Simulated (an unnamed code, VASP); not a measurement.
## Two plane-wave programs on MgO

```
Mg O
1.0
    -3.52132    0.00000    0.00000
    -1.76066   -3.04955    0.00000
    -0.44016   -0.76239   12.71815
Mg O
6 6
Direct
  0.66667 0.64583 0.08335
  0.66667 0.56250 0.41668
  0.66667 0.47916 0.75002
  0.33333 0.10416 0.91668
  0.33333 0.27083 0.25002
  0.33333 0.18750 0.58335
  0.66667 0.43750 0.91668
  0.66667 0.60416 0.25002
  0.66667 0.52083 0.58335
  0.33333 0.31250 0.08335
  0.33333 0.22916 0.41668
  0.33333 0.14583 0.75002
```

Alike in both runs: task single point; functional PBE; k mesh 7 × 7 × 2; occupations gaussian, width 0.05 eV; no spin polarisation.

```csv
,VASP,unnamed code
version,VASP 6.6.1,unnamed code
potentials or method,"VASP PAW PBE potentials, release 64 (Mg, O)","scalar-relativistic, plane waves, PAW"
plane-wave cutoff (eV),520,520
valence electrons in the cell,48,96
```

|  | VASP | unnamed code | unnamed code less VASP |
| --- | --- | --- | --- |
| gap on the k mesh at the Fermi level (eV) | 2.76 | 2.79 | +0.024 |
| least direct gap on the mesh (eV) | 2.76 | 2.79 | +0.024 |
| pressure (GPa) | -0.3 | 0.2 | +0.55 |
| traceless stress, the component that is largest in VASP (GPa) | 5.13 | 5.06 | -0.064 |
| rms of the force components (eV/Å) | 0.496 | 0.489 | -0.0064 |

Atom by atom the forces differ by 0.008 eV/Å (rms over components). The functional is the same, so the differences come from potentials, cutoffs and numerics. VASP's potentials hold 48 valence electrons a cell and the unnamed code's 96, so a difference there can come from the potentials and not from the codes.

Cost of the runs:

- unnamed code: 30 s of wall time on 2 threads of an Arm Neoverse N1, started by `dft run input.yaml --threads 2 --pin off --max-ram 4096MiB --backend cpu --events-out ev --progress --plain --runs-dir out`.

Each run was timed once on a shared host, so it is rough. A run may also have computed things that aren't shown. The unnamed code was a development build.
